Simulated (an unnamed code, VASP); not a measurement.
## Two plane-wave programs on Cl

Contents of INCAR:

```
SYSTEM = Cl
PREC = Accurate
ENCUT = 600
EDIFF = 1E-7
ISMEAR = -1
SIGMA = 0.08
LREAL = .False.
LASPH = .True.
NELM = 100
ALGO = Normal
ISIF = 3
LWAVE = .False.
LCHARG = .False.
GGA = PE
IBRION = 2
NSW = 100
EDIFFG = -0.005
```

File KPOINTS:

```
regular mesh
0
Gamma
  14 14 14
  0 0 0
```

POSCAR

```
Cl
1.0
    0.0000000000      2.2322827293      2.2322827293
    2.2322827293      0.0000000000      2.2322827293
    2.2322827293      2.2322827293      0.0000000000
Cl
2
Direct
    0.0000000000      0.0000000000      0.0000000000
    0.2500000000      0.2500000000      0.2500000000
```

Input for the unnamed code:

```yaml
crystal:
  lattice:
    - [0.0, 2.2322827293, 2.2322827293]
    - [2.2322827293, 0.0, 2.2322827293]
    - [2.2322827293, 2.2322827293, 0.0]
  atoms:
    - { symbol: Cl, position: [0.0, 0.0, 0.0] }
    - { symbol: Cl, position: [0.25, 0.25, 0.25] }
kpoints:
  mp_grid: { grid: [14, 14, 14] }
scf:
  occupations: { method: fermi_dirac, width: 0.08 }
hamiltonian:
  xc: pbe
  pseudopotentials: { kind: paw }
output:
  forces: true
  stress: true
  write_density: true
  write_potential: true
  elf: true
  volumetric_format: npy
relax:
  f_tol: 0.005
  max_steps: 80
  cell: {}
```

Alike in both runs: task relaxation of cell and atoms; functional PBE; k mesh 14 × 14 × 14; occupations fermi-dirac, width 0.08 eV; no spin polarisation.

```csv
,VASP,unnamed code
version,VASP 6.6.1,unnamed code
potentials or method,"VASP PAW PBE potentials, release 64 (Cl)","PAW with the unnamed code's default frozen-core files, scalar-relativistic"
plane-wave cutoff (eV),600,420
valence electrons in the cell,14,14
```

```csv
,VASP,unnamed code,unnamed code less VASP
relaxed volume (Å³/atom),32.90,33.88,+0.978
relaxed length of the cell vector where the two differ most in proportion (Å),4.532,4.576,+0.0444
```

Noted on VASP's run: the volume moved by over 15 %.

How long it took:

- unnamed code: 44 s of wall time on 1 thread of an Intel Xeon Platinum 8259CL (Skylake/Cascade Lake), started by `dft run input.yaml --threads 1 --pin off --max-ram 2048MiB --backend cpu --events-out ev --progress --plain --runs-dir out`.

Each run was timed once on a host shared with other jobs, which can slow it. The unnamed code's time covers its whole relaxation, of 14 steps. The unnamed code was a development build. These times show the scale of the cost.
